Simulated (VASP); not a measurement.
# Ti3B2 (R-3m) in VASP: further runs, part 2 of 2

VASP 6.6.1. Earlier steps stand in the parts before.

### Step 3. Single point, PBE

This run uses another cell than the first one, of 13.43 Å³/atom.

File INCAR:

```
ALGO = Normal
EDIFF = 1E-7
ENCUT = 520
GGA = PE
ISIF = 2
ISMEAR = 0
LASPH = T
LCHARG = F
LREAL = F
LWAVE = F
NBANDS = 29
NELM = 60
PREC = Accurate
SIGMA = 0.1
```

File KPOINTS:

```
k-points
0
Gamma
  6 6 6
```

File POSCAR:

```
Ti3B2
1.0
    1.5736543521      0.9085497638      7.8290416118
   -1.5736543521      0.9085497638      7.8290416118
    0.0000000000     -1.8170995276      7.8290416118
Ti B
3 2
Direct
    0.0000000000      0.0000000000      0.0000000000
    0.2230728504      0.2230728504      0.2230728504
    0.7769271496      0.7769271496      0.7769271496
    0.3910957447      0.3910957447      0.3910957447
    0.6089042553      0.6089042553      0.6089042553
```

Potentials or basis: VASP PAW PBE potentials, release 64 (Ti_sv, B).

The run is started by

```bash
> cat potpaw_PBE.64/Ti_sv/POTCAR potpaw_PBE.64/B/POTCAR > POTCAR
> mpirun -np 1 vasp_std > vasp.out
```

OUTCAR:

```text
EDIFF = 1E-7
   ENCUT = 520
   GGA = PE
   ISIF = 2
   ISMEAR = 0
   LASPH = T
   LREAL = F
   NELM = 60
   PREC = Accurate

 ion  position               nearest neighbor table
   1  0.000  0.000  0.000-   5 2.27   5 2.27   4 2.27   4 2.27   5 2.27   4 2.27
   2  0.223  0.223  0.223-   5 2.20   5 2.20   5 2.20
   3  0.777  0.777  0.777-   4 2.20   4 2.20   4 2.20
   4  0.391  0.391  0.391-   3 2.20   3 2.20   3 2.20   1 2.27   1 2.27   1 2.27
   5  0.609  0.609  0.609-   2 2.20   2 2.20   2 2.20   1 2.27   1 2.27   1 2.27
[... 972 lines left out ...]
  --------------------------------------------------------------------------------------
  -------------------------------------------------------------------------------------
  Total        0.0078080      0.0078080      0.0070987      0.0000000     -0.0000000      0.0000000
  in kB        0.1862651      0.1862651      0.1693442      0.0000000     -0.0000000      0.0000000
  external PRESSURE =       0.1806248 kB  Pullay stress =       0.0000000 kB

 VOLUME and BASIS-vectors are now :
 -----------------------------------------------------------------------------
  energy-cutoff  :      520.00
  volume of cell :       67.16
      direct lattice vectors                 reciprocal lattice vectors
     1.573654352  0.908549764  7.829041612     0.317731781  0.183442529  0.042576518
    -1.573654352  0.908549764  7.829041612    -0.317731781  0.183442529  0.042576518
     0.000000000 -1.817099528  7.829041612     0.000000000 -0.366885059  0.042576518

 POSITION                                       TOTAL-FORCE (eV/Angst)
 -----------------------------------------------------------------------------------
      0.00000      0.00000      0.00000         0.000000      0.000000      0.000000
      0.00000      0.00000      5.23934         0.000000      0.000000     -0.010541
      0.00000      0.00000     18.24778         0.000000     -0.000000      0.010541
      0.00000      0.00000      9.18571         0.000000      0.000000     -0.001402
      0.00000      0.00000     14.30141         0.000000      0.000000      0.001402
 -----------------------------------------------------------------------------------
    total drift:                                0.000000     -0.000000     -0.000000

  FREE ENERGIE OF THE ION-ELECTRON SYSTEM (eV)
  ---------------------------------------------------
  free  energy   TOTEN  =       -38.0885046126 eV

  energy  without entropy=      -38.0510827809  energy(sigma->0) =      -38.06979370
```

OSZICAR:

```text
N       E                     dE             d eps       ncg     rms          rms(c)
DAV:   1     0.496716023334E+03    0.49672E+03   -0.21041E+04  1856   0.171E+03
DAV:   2     0.110767193586E+02   -0.48564E+03   -0.47560E+03  1871   0.509E+02
DAV:   3    -0.467596274863E+02   -0.57836E+02   -0.56623E+02  3053   0.154E+02
DAV:   4    -0.517396312173E+02   -0.49800E+01   -0.49630E+01  2792   0.400E+01
DAV:   5    -0.519574236760E+02   -0.21779E+00   -0.21770E+00  2714   0.739E+00    0.249E+01
DAV:   6    -0.431981649261E+02    0.87593E+01   -0.18353E+02  2883   0.739E+01    0.165E+01
DAV:   7    -0.413668066190E+02    0.18314E+01   -0.92716E+01  2865   0.451E+01    0.171E+01
DAV:   8    -0.382153775018E+02    0.31514E+01   -0.43124E+01  2766   0.302E+01    0.485E+00
DAV:   9    -0.381061708501E+02    0.10921E+00   -0.22097E+00  2756   0.778E+00    0.284E+00
DAV:  10    -0.380903747328E+02    0.15796E-01   -0.53967E-01  2795   0.460E+00    0.125E+00
DAV:  11    -0.380875255463E+02    0.28492E-02   -0.13180E-01  2756   0.229E+00    0.497E-01
DAV:  12    -0.380896194214E+02   -0.20939E-02   -0.21401E-02  2643   0.935E-01    0.250E-01
DAV:  13    -0.380886137983E+02    0.10056E-02   -0.40073E-03  2645   0.429E-01    0.111E-01
DAV:  14    -0.380885279020E+02    0.85896E-04   -0.74298E-04  2717   0.194E-01    0.424E-02
DAV:  15    -0.380885096394E+02    0.18263E-04   -0.38078E-05  2706   0.457E-02    0.236E-02
DAV:  16    -0.380885056238E+02    0.40156E-05   -0.16050E-05  2561   0.255E-02    0.117E-02
DAV:  17    -0.380885045129E+02    0.11109E-05   -0.72901E-06  2875   0.191E-02    0.229E-03
DAV:  18    -0.380885046126E+02   -0.99719E-07   -0.80416E-07  2660   0.568E-03
   1 F= -.38088505E+02 E0= -.38069794E+02  d E =-.374218E-01
```

stdout:

```text
POSCAR found type information on POSCAR TiB
 POSCAR found :  2 types and       5 ions
 scaLAPACK will be used
 LDA part: xc-table for (Slater+PW92), standard interpolation
 POSCAR, INCAR and KPOINTS ok, starting setup
 FFT: planning ... GRIDC
 FFT: planning ... GRID_SOFT
 FFT: planning ... GRID
 WAVECAR not read
 entering main loop
```

It took 2.5 min on 1 thread of Intel Xeon 6975P-C (Granite Rapids), shared host; peak memory 0.48 GiB.

Results:

```
Free energy            : -38.0885 eV
Pressure               : 0.0 GPa
Largest force          : 0.011 eV/Å
Band gap on the k mesh : zero (bands 21 and 22 overlap by 0.28 eV)
```

Forces in eV/Å, atoms in the order of the input:
```
Ti   0.000  0.000  0.000
Ti   0.000  0.000 -0.011
Ti   0.000  0.000  0.011
B    0.000  0.000 -0.001
B    0.000  0.000  0.001
```

Caveat: the k points lie up to 0.39 Å⁻¹ apart.

### Step 4. Relaxation of cell and atoms, PBE

File INCAR:

```
SYSTEM = Ti3B2
ALGO = Normal ; EDIFF = 1E-6
EDIFFG = -0.04 ; ENCUT = 600
GGA = PE ; IBRION = 2
ISIF = 3 ; ISMEAR = 0
LASPH = .TRUE. ; LCHARG = .FALSE.
LREAL = .FALSE. ; LWAVE = .FALSE.
NELM = 80 ; NSW = 90
PREC = Accurate ; SIGMA = 0.1
```

File KPOINTS:

```
k-points
0
G
  6 6 6
  0 0 0
```

File POSCAR:

```
Ti3B2
1.0
    1.5284978838      0.8824786646      7.0853630305
   -1.5284978838      0.8824786646      7.0853630305
    0.0000000000     -1.7649573293      7.0853630305
Ti B
3 2
Direct
    0.0000000000      0.0000000000      0.0000000000
    0.2095000000      0.2095000000      0.2095000000
    0.7905000000      0.7905000000      0.7905000000
    0.4000000000      0.4000000000      0.4000000000
    0.6000000000      0.6000000000      0.6000000000
```

The run is started by

```bash
> cat potpaw_PBE.64/Ti_sv/POTCAR potpaw_PBE.64/B/POTCAR > POTCAR
> mpirun -np 1 vasp_std > vasp.out
```

Run time: 20 min. Hardware: 1 thread of Intel Xeon 6975P-C (Granite Rapids), shared host; peak memory 0.58 GiB.

It converged, with:

| Item | Value |
| --- | --- |
| Free energy | -38.0846 eV |
| Relaxed volume | 13.44 Å³/atom |
| Relaxed cell | a = 8.053 Å, b = 8.053 Å, c = 8.053 Å, α = 22.52°, β = 22.52°, γ = 22.52° |
| Space group after relaxing (to 0.1 Å) | R-3m (No. 166) |
| Energy gained by relaxing | 217.5 meV/atom |
| Ionic steps | 14 |
| Pressure after relaxing | -0.1 GPa |
| Largest force after relaxing | 0.019 eV/Å |
| Band gap on the k mesh | zero (bands 21 and 22 overlap by 0.29 eV) |

Forces in eV/Å, atoms in the order of the input:
```
Ti   0.000  0.000  0.000
Ti   0.000  0.000 -0.001
Ti   0.000  0.000  0.001
B    0.000  0.000  0.019
B    0.000  0.000 -0.019
```

Stress tensor (GPa, compression positive):
```
 0.03  0.00  0.00
 0.00  0.03  0.00
 0.00  0.00 -0.27
```

Step by step:
```csv
step,energy change (eV),largest force (eV/Å),pressure (GPa),volume (Å³)
1,0.0000,2.3611,19.40,57.34
2,-0.6819,1.2209,-9.13,69.65
3,-0.7330,1.3712,-4.38,66.74
4,-0.9266,0.6611,0.08,65.54
5,-0.9491,0.6496,2.76,64.95
6,-1.0060,0.2842,-0.48,66.67
7,-1.0126,0.1172,-1.91,67.50
8,-1.0545,0.0646,-0.16,66.96
9,-1.0638,0.2287,1.04,66.60
10,-1.0841,0.1801,-0.73,67.41
11,-1.0842,0.1776,-0.77,67.46
12,-1.0856,0.0660,0.93,66.80
13,-1.0871,0.0714,0.21,67.07
14,-1.0876,0.0187,-0.07,67.22
```

Final structure:
```xyz
5
Lattice="1.5727 0.9080 7.8457 -1.5727 0.9080 7.8457 0.0000 -1.8160 7.8457" Properties=species:S:1:pos:R:3 pbc="T T T"
Ti    0.0000    0.0000    0.0000
Ti    0.0000    0.0000    5.2517
Ti    0.0000    0.0000   18.2854
B     0.0000    0.0000    9.2025
B     0.0000    0.0000   14.3346
```

Levels at points of the mesh, in eV from the Fermi level:
```tsv
k point	band 19	band 20	band 21	band 22	band 23	band 24
(0.00, 0.00, 0.00)	-0.78	0.23	0.23	0.96	1.39	1.39
(0.50, 0.00, 0.00)	-0.94	-0.67	-0.32	0.30	0.44	2.22
(0.50, 0.50, 0.00)	-0.96	-0.81	-0.40	-0.03	0.47	2.72
(0.50, 0.50, 0.50)	-0.05	0.10	0.10	0.63	1.18	1.18
```

Caveat: the k points lie up to 0.39 Å⁻¹ apart in the final cell; the volume moved by over 15 % at a fixed basis, so the end points are rough.

### Step 5. Single point, PBE

This run uses another cell than the first one, of 13.52 Å³/atom.

File INCAR:

```
SYSTEM = Ti3B2
PREC = Accurate
ENCUT = 520
EDIFF = 1E-7
ISMEAR = 0
SIGMA = 0.1
LREAL = .FALSE.
LASPH = .TRUE.
NELM = 60
ALGO = Fast
ISIF = 2
LWAVE = .FALSE.
LCHARG = .FALSE.
GGA = PE
NBANDS = 29
```

File KPOINTS:

```
regular mesh
0
G
  12 12 12
  0 0 0
```

File POSCAR:

```
Ti3B2
1.0
    1.5830187939      0.9139563268      7.7852189928
   -1.5830187939      0.9139563268      7.7852189928
    0.0000000000     -1.8279126536      7.7852189928
Ti B
3 2
Direct
    0.0000000000      0.0000000000      0.0000000000
    0.2238330111      0.2238330111      0.2238330111
    0.7761669889      0.7761669889      0.7761669889
    0.3913926048      0.3913926048      0.3913926048
    0.6086073952      0.6086073952      0.6086073952
```

The run is started by

```bash
> cat potpaw_PBE.64/Ti_sv/POTCAR potpaw_PBE.64/B/POTCAR > POTCAR
> mpirun -np 1 vasp_std > vasp.out
```

Run time: 69 min. Hardware: 1 thread of Intel Xeon 6975P-C (Granite Rapids), shared host; peak memory 0.71 GiB.

It converged, with:

```
Free energy            : -38.0927 eV
Pressure               : 0.0 GPa
Largest force          : 0.010 eV/Å
Band gap on the k mesh : zero (bands 21 and 22 overlap by 0.31 eV)
```

Forces on the atoms (eV/Å):
```
Ti   0.000  0.000  0.000
Ti   0.000  0.000 -0.010
Ti   0.000  0.000  0.010
B    0.000  0.000 -0.003
B    0.000  0.000  0.003
```

Levels at points of the mesh, in eV from the Fermi level:
| k point | band 17 | band 18 | band 19 | band 20 | band 21 | band 22 | band 23 | band 24 | band 25 | band 26 |
| --- | --- | --- | --- | --- | --- | --- | --- | --- | --- | --- |
| (0.00, 0.00, 0.00) | -0.85 | -0.85 | -0.79 | 0.16 | 0.16 | 1.07 | 1.36 | 1.36 | 1.84 | 1.84 |
| (0.50, 0.00, 0.00) | -1.55 | -1.36 | -0.96 | -0.64 | -0.32 | 0.26 | 0.42 | 2.33 | 2.37 | 3.04 |
| (0.50, 0.50, 0.00) | -1.47 | -1.25 | -0.92 | -0.84 | -0.40 | -0.05 | 0.46 | 2.82 | 2.93 | 2.96 |
| (0.50, 0.50, 0.50) | -0.78 | -0.78 | -0.03 | 0.04 | 0.04 | 0.77 | 1.16 | 1.16 | 2.07 | 2.07 |

### Step 6. The runs side by side

| task | cell | k mesh | cutoff (eV) | gap on the mesh (eV) | pressure (GPa) | largest force (eV/Å) |
| --- | --- | --- | --- | --- | --- | --- |
| single point | a = 7.302 Å, angles 24.2°, 5 atoms, atomic positions A | 6 × 6 × 6 | 500 | none | 19.4 | 2.36 |
| single point | a = 8.037 Å, angles 22.6°, 5 atoms, atomic positions B | 6 × 6 × 6 | 520 | none | 0.0 | 0.01 |
| relaxation of cell and atoms | relaxed from a = 7.302 Å, angles 24.2°, 5 atoms, atomic positions A | 6 × 6 × 6 | 600 | none | -0.1 | 0.02 |
| single point | a = 7.997 Å, angles 22.8°, 5 atoms, atomic positions C | 12 × 12 × 12 | 520 | none | 0.0 | 0.01 |

Alike in all rows: level PBE; potentials or basis VASP PAW PBE potentials, release 64 (Ti_sv, B); no spin polarisation; smearing gaussian 0.1 eV.

Caveats: some runs use coarse meshes; forces of over 1 eV/Å act on the atoms, so gaps and moduli don't describe the material at rest (at least some runs); the volume moved by over 15 % at a fixed basis, so the end points are rough (at least some runs).

Absolute energies hang on the potentials; compare differences alone.
